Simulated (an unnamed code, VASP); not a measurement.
# Os: VASP beside the unnamed code

```xyz
2
Lattice="0.0000 2.6632 2.6632 2.6632 0.0000 2.6632 2.6632 2.6632 0.0000" Properties=species:S:1:pos:R:3 pbc="T T T"
Os    0.6658    0.6658    0.6658
Os    4.6605    4.6605    4.6605
```

Alike in both runs: task relaxation of cell and atoms; functional BLYP; k mesh 10 × 10 × 10; occupations fermi-dirac, width 0.1 eV; no spin polarisation.

|  | VASP | unnamed code |
| --- | --- | --- |
| version | VASP 6.6.1 | unnamed code |
| potentials or method | VASP PAW PBE potentials, release 64 (Os), cutoff 600 eV | plane waves (420 eV) with PAW, scalar-relativistic |
| valence electrons in the cell | 16 | 32 |

|  | VASP | unnamed code | unnamed code less VASP |
| --- | --- | --- | --- |
| relaxed volume (Å³/atom) | 22.38 | 22.32 | -0.053 |
| relaxed length of the cell vector where the two differ most in proportion (Å) | 3.985 | 3.982 | -0.0032 |

VASP's potentials were made for PBE, not for BLYP. VASP's potentials hold 16 valence electrons a cell and the unnamed code's 32, so a difference there can come from the potentials and not from the codes.

Neither program's run includes spin-orbit coupling. Noted on VASP's run: the volume moved by over 15 %.

How long it took:

|  | VASP | unnamed code |
| --- | --- | --- |
| wall time | not given | 5.2 s |
| run on | 1 core | 2 threads |
| processor | Intel Xeon 8259CL | Arm Neoverse V2 |
| launch command | `mpirun -np 1 vasp_std > vasp.out` | not recorded |

Each run was timed once on a host shared with other jobs, which can slow it. The unnamed code's time covers its whole relaxation, of 7 steps. The unnamed code was a development build.
